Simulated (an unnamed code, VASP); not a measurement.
# Two plane-wave programs on TiC

Contents of INCAR:

```
ALGO = Normal
EDIFF = 1E-6
ENCUT = 520
GGA = PS
ISIF = 2
ISMEAR = 0
LASPH = True
LCHARG = False
LREAL = False
LWAVE = False
NBANDS = 15
NELM = 60
PREC = Accurate
SIGMA = 0.15
```

The input KPOINTS:

```
k-points
0
Gamma
  24 24 24
```

Contents of POSCAR:

```
TiC
1.0
    0.0000000000      2.1065424495      2.1466854677
    2.1868284859      0.0000000000      2.1466854677
    2.1868284859      2.1065424495      0.0000000000
Ti C
1 1
Direct
    0.0000000000      0.0000000000      0.0000000000
    0.5000000000      0.5000000000      0.5000000000
```

Input for the unnamed code:

```yaml
crystal:
  lattice:
    - [0.0, 2.1065424495, 2.1466854677]
    - [2.1868284859, 0.0, 2.1466854677]
    - [2.1868284859, 2.1065424495, 0.0]
  atoms:
    - { symbol: Ti, position: [0.0, 0.0, 0.0] }
    - { symbol: C, position: [0.5, 0.5, 0.5] }
basis:
  ecutwfc: 420
kpoints:
  mp_grid: { grid: [24, 24, 24] }
hamiltonian:
  xc: pbesol
scf:
  occupations: { method: gaussian, width: 0.15 }
output:
  forces: true
  stress: true
  eigenvalues: true
```

Change from the starting cell: strain +0.0187 x Voigt [1, -1, 0, 0, 0, 0], atoms carried along.

Alike in both runs: task single point; functional PBEsol; k mesh 24 × 24 × 24; occupations gaussian, width 0.15 eV; no spin polarisation.

|  | VASP | unnamed code |
| --- | --- | --- |
| version | VASP 6.6.1 | unnamed code |
| potentials or method | VASP PAW PBE potentials, release 64 (Ti_sv, C) | scalar-relativistic, plane waves, PAW |
| plane-wave cutoff (eV) | 520 | 420 |
| valence electrons in the cell | 16 | 16 |

VASP gave:

```
gap on the k mesh at the Fermi level (eV)                     : none
pressure (GPa)                                                : 0.9
traceless stress, the component that is largest in VASP (GPa) : 8.41
```

Estimate the unnamed code's values.

gap on the k mesh at the Fermi level (eV): none; pressure (GPa): 0.6; traceless stress, the component that is largest in VASP (GPa): 8.39.

VASP's potentials were made for PBE, not for PBEsol. A gap of «none» marks a metal or a gap that the smearing closes.

Run times:

- unnamed code: 18 s of wall time on 1 thread of an Intel Xeon Platinum 8488C (Sapphire Rapids), started by `dft run input.yaml --threads 1 --pin off --max-ram 2560MiB --backend cpu --events-out ev --progress --plain --runs-dir out`.

Each run was timed once on a shared host, so it is rough. A time includes anything else that the run computed. The unnamed code was a development build.
